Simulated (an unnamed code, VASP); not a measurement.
# InSe2 in VASP and in the unnamed code

INCAR

```
SYSTEM = InSe2
ALGO = Normal
EDIFF = 1E-6
ENCUT = 500
GGA = PE
GGA_COMPAT = .False.
ISIF = 2
ISMEAR = 0
LASPH = .True.
LCHARG = .False.
LREAL = .False.
LWAVE = .False.
NBANDS = 34
NELM = 120
PREC = Accurate
SIGMA = 0.15
```

Contents of KPOINTS:

```
k-points
0
Gamma
  12 12 6
  0 0 0
```

Contents of POSCAR:

```
InSe2
1.0
    4.0856968214      0.0000000000      0.0000000000
    0.0000000000      4.0856968214      0.0000000000
    0.0000000000      0.0000000000      8.5268492662
In Se
2 4
Direct
    0.0000000000      0.5000000000      0.7035891433
    0.5000000000      0.0000000000      0.2964108567
    0.0000000000      0.5000000000      0.3657763741
    0.5000000000      0.0000000000      0.6342236259
    0.0000000000      0.0000000000      0.0000000000
    0.5000000000      0.5000000000      0.0000000000
```

Input for the unnamed code:

```yaml
crystal:
  lattice:
    - [4.0856968214, 0.0, 0.0]
    - [0.0, 4.0856968214, 0.0]
    - [0.0, 0.0, 8.5268492662]
  atoms:
    - { symbol: In, position: [0.0, 0.5, 0.7035891433] }
    - { symbol: In, position: [0.5, 0.0, 0.2964108567] }
    - { symbol: Se, position: [0.0, 0.5, 0.3657763741] }
    - { symbol: Se, position: [0.5, 0.0, 0.6342236259] }
    - { symbol: Se, position: [0.0, 0.0, 0.0] }
    - { symbol: Se, position: [0.5, 0.5, 0.0] }
basis:
  ecutwfc: 420
kpoints:
  mp_grid: { grid: [12, 12, 6] }
hamiltonian:
  xc: pbe
  pseudopotentials: { kind: paw, paw: { folder: soft_1 } }
scf:
  occupations: { method: gaussian, width: 0.15 }
output:
  forces: true
  stress: true
  eigenvalues: true
```

Alike in both runs: task single point; functional PBE; k mesh 12 × 12 × 6; occupations gaussian, width 0.15 eV; no spin polarisation.

|  | VASP | unnamed code |
| --- | --- | --- |
| version | VASP 6.6.1 | unnamed code |
| potentials or method | VASP PAW PBE potentials, release 64 (In_d, Se) | scalar-relativistic, plane waves, PAW |
| plane-wave cutoff (eV) | 500 | 420 |
| valence electrons in the cell | 50 | 90 |

|  | VASP | unnamed code | unnamed code less VASP |
| --- | --- | --- | --- |
| gap on the k mesh at the Fermi level (eV) | none | none | - |
| pressure (GPa) | -1.2 | -1.2 | -0.03 |
| traceless stress, the component that is largest in VASP (GPa) | 5.19 | 5.17 | -0.012 |
| rms of the force components (eV/Å) | 0.134 | 0.135 | +0.0007 |

Atom by atom the forces differ by 0.001 eV/Å (rms over components). A gap of «none» marks a metal or a gap that the smearing closes. VASP's potentials hold 50 valence electrons a cell and the unnamed code's 90, so a difference there can come from the potentials and not from the codes.

How long it took:

- unnamed code: 7.5 s of wall time on 4 threads of an Intel Xeon 6975P-C (Granite Rapids), started by `dft run input.yaml --threads 4 --pin off --max-ram 8192MiB --backend cpu --events-out ev --progress --plain --runs-dir out`.

Each run was timed once on a shared host, so it is rough. A run may also have computed things that aren't shown. The unnamed code was a development build.
